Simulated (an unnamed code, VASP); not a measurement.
# CdS: VASP beside the unnamed code

POSCAR

```
CdS
1.0
    0.0000000000      2.9100000000      2.9100000000
    2.9100000000      0.0000000000      2.9100000000
    2.9100000000      2.9100000000      0.0000000000
Cd S
1 1
Direct
    0.0000000000      0.0000000000      0.0000000000
    0.6862145945      0.7500000000      0.7500000000
```

File INCAR.step1:

```
PREC = Accurate
ENCUT = 520
ISMEAR = 0
SIGMA = 0.05
LREAL = F
LASPH = T
NELM = 100
NBANDS = 16
GGA = PE
ALGO = Normal
EDIFF = 1E-4
LWAVE = T
LCHARG = F
```

Contents of INCAR.step2:

```
PREC = Accurate
ENCUT = 520
EDIFF = 1E-7
ISMEAR = 0
SIGMA = 0.05
LREAL = F
LASPH = T
NELM = 100
ALGO = Normal
ISIF = 2
LWAVE = F
LCHARG = T
METAGGA = R2SCAN
LMIXTAU = T
LELF = T
LVHAR = T
NBANDS = 16
ISTART = 1
```

The input KPOINTS:

```
Automatic mesh
0
Gamma
  8 8 8
```

Input for the unnamed code:

```yaml
crystal:
  lattice:
    - [0.0, 2.91, 2.91]
    - [2.91, 0.0, 2.91]
    - [2.91, 2.91, 0.0]
  atoms:
    - { symbol: Cd, position: [0.0, 0.0, 0.0] }
    - { symbol: S, position: [0.6862145945, 0.75, 0.75] }
basis:
  ecutwfc: 500
kpoints:
  mp_grid: { grid: [8, 8, 8] }
hamiltonian:
  xc: r2scan
scf:
  occupations: { method: gaussian, width: 0.05 }
output:
  forces: true
  stress: true
  eigenvalues: true
```

Change from the starting cell: all S atoms moved +0.263 Å, as atom 2 towards its neighbour atom 2 (S) at 4.115 Å.

Alike in both runs: task single point; functional r2SCAN; k mesh 8 × 8 × 8; occupations gaussian, width 0.05 eV; no spin polarisation.

```csv
,VASP,unnamed code
version,VASP 6.6.1,unnamed code
potentials or method,"VASP PAW PBE potentials, release 64 (Cd, S)","scalar-relativistic, plane waves, PAW"
plane-wave cutoff (eV),520,500
valence electrons in the cell,18,26
```

```tsv
	VASP	unnamed code	unnamed code less VASP
gap on the k mesh at the Fermi level (eV)	1.61	1.61	-0.001
least direct gap on the mesh (eV)	1.61	1.61	-0.001
pressure (GPa)	4.1	3.7	-0.39
traceless stress, the component that is largest in VASP (GPa)	-5.04	-4.90	+0.146
rms of the force components (eV/Å)	1.014	0.993	-0.0209
```

VASP's potentials were made for PBE, not for r2SCAN. Atom by atom the forces differ by 0.021 eV/Å (rms over components). VASP's potentials hold 18 valence electrons a cell and the unnamed code's 26, so a difference there can come from the potentials and not from the codes.

Time and hardware:

- unnamed code: 29 s of wall time on 1 thread of an Arm Neoverse V1, started by `dft run input.yaml --threads 1 --pin off --max-ram 2560MiB --backend cpu --events-out ev --progress --plain --runs-dir out`.

Each run was timed once on a host shared with other jobs, which can slow it. A time includes anything else that the run computed. The unnamed code was a development build. These times show the scale of the cost.
